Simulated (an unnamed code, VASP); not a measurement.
**Cu3AgIr2Pd4Pt2: VASP beside the unnamed code**

INCAR

```
ALGO     = Normal         # electronic algorithm
EDIFF    = 1E-7           # SCF threshold, eV
EDIFFG   = -0.04          # ionic threshold
ENCUT    = 600            # plane-wave cutoff, eV
GGA      = PE             # functional
GGA_COMPAT= False        
IBRION   = 2              # ionic algorithm
ISIF     = 3              # what is computed and relaxed
ISMEAR   = 0              # smearing method
ISYM     = 0            
LASPH    = True           # aspherical terms in the spheres
LCHARG   = False          # write CHGCAR
LREAL    = False          # projectors in reciprocal space
LWAVE    = False          # write WAVECAR
NELM     = 120            # most SCF steps
NELMIN   = 4            
NSW      = 45             # ionic steps
PREC     = Accurate       # precision mode
SIGMA    = 0.1            # smearing width, eV
```

The input KPOINTS:

```
k-points
0
Gamma
  4 4 3
```

POSCAR

```
Cu3AgIr2Pd4Pt2
1.0
   -3.8504139973     -3.8504413283     -0.0000196080
   -0.0334954667      3.8839564030      3.9279869090
   -3.8708878489      3.8708955719     -3.8814306112
Cu Pd Ag Ir Pt
3 4 1 2 2
Direct
    0.9941023099      0.9859267031      0.9949010467
    0.5112887326      0.5042183374      0.9943729107
    0.9952294173      0.5042600409      0.9943709450
    0.8387149695      0.1730518336      0.6762190484
    0.3366279873      0.1730450545      0.6762242507
    0.6657419188      0.8287722845      0.3338509085
    0.1653286362      0.8287799335      0.3338473163
    0.1659040787      0.3295217477      0.3167984357
    0.8338048330      0.6652968892      0.6629665150
    0.3395631378      0.6768166116      0.6846876114
    0.4980475712      0.9937700830      0.0066896736
    0.6692823826      0.3362668652      0.3235504889
```

Input for the unnamed code:

```yaml
crystal:
  lattice:
    - [-3.8504139973, -3.8504413283, -1.9608e-05]
    - [-0.0334954667, 3.883956403, 3.927986909]
    - [-3.8708878489, 3.8708955719, -3.8814306112]
  atoms:
    - { symbol: Cu, position: [0.9941023099, 0.9859267031, 0.9949010467] }
    - { symbol: Cu, position: [0.5112887326, 0.5042183374, 0.9943729107] }
    - { symbol: Cu, position: [0.9952294173, 0.5042600409, 0.994370945] }
    - { symbol: Pd, position: [0.8387149695, 0.1730518336, 0.6762190484] }
    - { symbol: Pd, position: [0.3366279873, 0.1730450545, 0.6762242507] }
    - { symbol: Pd, position: [0.6657419188, 0.8287722845, 0.3338509085] }
    - { symbol: Pd, position: [0.1653286362, 0.8287799335, 0.3338473163] }
    - { symbol: Ag, position: [0.1659040787, 0.3295217477, 0.3167984357] }
    - { symbol: Ir, position: [0.833804833, 0.6652968892, 0.662966515] }
    - { symbol: Ir, position: [0.3395631378, 0.6768166116, 0.6846876114] }
    - { symbol: Pt, position: [0.4980475712, 0.993770083, 0.0066896736] }
    - { symbol: Pt, position: [0.6692823826, 0.3362668652, 0.3235504889] }
  symmetry: { detect: false }
basis:
  ecutwfc: 420
kpoints:
  mp_grid: { grid: [4, 4, 3] }
hamiltonian:
  xc: pbe
scf:
  occupations: { method: gaussian, width: 0.1 }
  lower_state_search: "off"
output:
  forces: true
  stress: true
  eigenvalues: true
relax:
  adjacent_minimum: "off"
  f_tol: 0.04
  max_steps: 25
  cell: { stress_tol: 0.3 }
```

Alike in both runs: task relaxation of cell and atoms; functional PBE; k mesh 4 × 4 × 3; occupations gaussian, width 0.1 eV; no spin polarisation.

```csv
,VASP,unnamed code
version,VASP 6.6.1,unnamed code
potentials or method,"VASP PAW PBE potentials, release 64 (Cu, Pd, Ag, Ir, Pt)","scalar-relativistic, plane waves, PAW"
plane-wave cutoff (eV),600,420
valence electrons in the cell,122,218
```

VASP gave:

```
gap on the k mesh at the Fermi level, each at its own relaxed structure (eV)  : none
relaxed volume (Å³/atom)                                                      : 14.66
relaxed length of the cell vector where the two differ most in proportion (Å) : 5.522
```

Task: What did the unnamed code give for the same quantities?

Result: gap on the k mesh at the Fermi level, each at its own relaxed structure (eV): none; relaxed volume (Å³/atom): 14.67; relaxed length of the cell vector where the two differ most in proportion (Å): 5.524.

A gap of «none» marks a metal or a gap that the smearing closes. VASP's potentials hold 122 valence electrons a cell and the unnamed code's 218, so a difference there can come from the potentials and not from the codes.

Spin-orbit coupling is off throughout.

Cost of the runs:

|  | VASP | unnamed code |
| --- | --- | --- |
| wall time | not given | 88 s |
| run on | 1 core | 4 threads |
| processor | Intel Xeon Platinum 8259CL (Skylake/Cascade Lake) | Arm Neoverse V1 |
| launch command | `mpirun -np 1 vasp_std > vasp.out` | `dft run input.yaml --threads 4 --pin off --max-ram 9216MiB --backend cpu --events-out ev --progress --plain --runs-dir out` |

Each time is that of a single run on a host shared with other jobs, which can slow it. The unnamed code's time covers its whole relaxation, of 4 steps. The unnamed code was a development build. These times show the scale of the cost.
